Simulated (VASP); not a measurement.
A run of VASP 6.6.1:

The input INCAR:

```
SYSTEM = ZnS
PREC = Accurate
ENCUT = 500
EDIFF = 1E-6
ISMEAR = 0
SIGMA = 0.05
LREAL = .False.
LASPH = .True.
NELM = 120
ALGO = Normal
ISIF = 2
LWAVE = .False.
LCHARG = .False.
GGA = PE
NBANDS = 26
GGA_COMPAT = .False.
```

The input KPOINTS:

```
regular mesh
0
Gamma
  8 8 4
  0 0 0
```

Contents of POSCAR:

```
ZnS
1.0
    3.8068506044      0.0000000000      0.0000000000
   -1.9034253022      3.2968293318      0.0000000000
    0.0000000000      0.0000000000      6.2475893789
Zn S
2 2
Direct
    0.3333333333      0.6666666667      0.0054009070
    0.6666666667      0.3333333333      0.5054009070
    0.3333333333      0.6666666667      0.3795990930
    0.6666666667      0.3333333333      0.8795990930
```

Potentials or basis: VASP PAW PBE potentials, release 64 (Zn, S).

Command:

```sh
$ cat potpaw_PBE.64/Zn/POTCAR potpaw_PBE.64/S/POTCAR > POTCAR
$ mpirun -np 1 vasp_std > vasp.out
```

Hardware: 1 thread of Intel Xeon 8259CL, with other jobs on the host.

**Question.** Estimate the wall time of this run.

**Answer.** Wall time 90 s on 1 thread of Intel Xeon 8259CL (shared host), peak memory 0.21 GiB. Counts: scf iterations 14, k points 30.
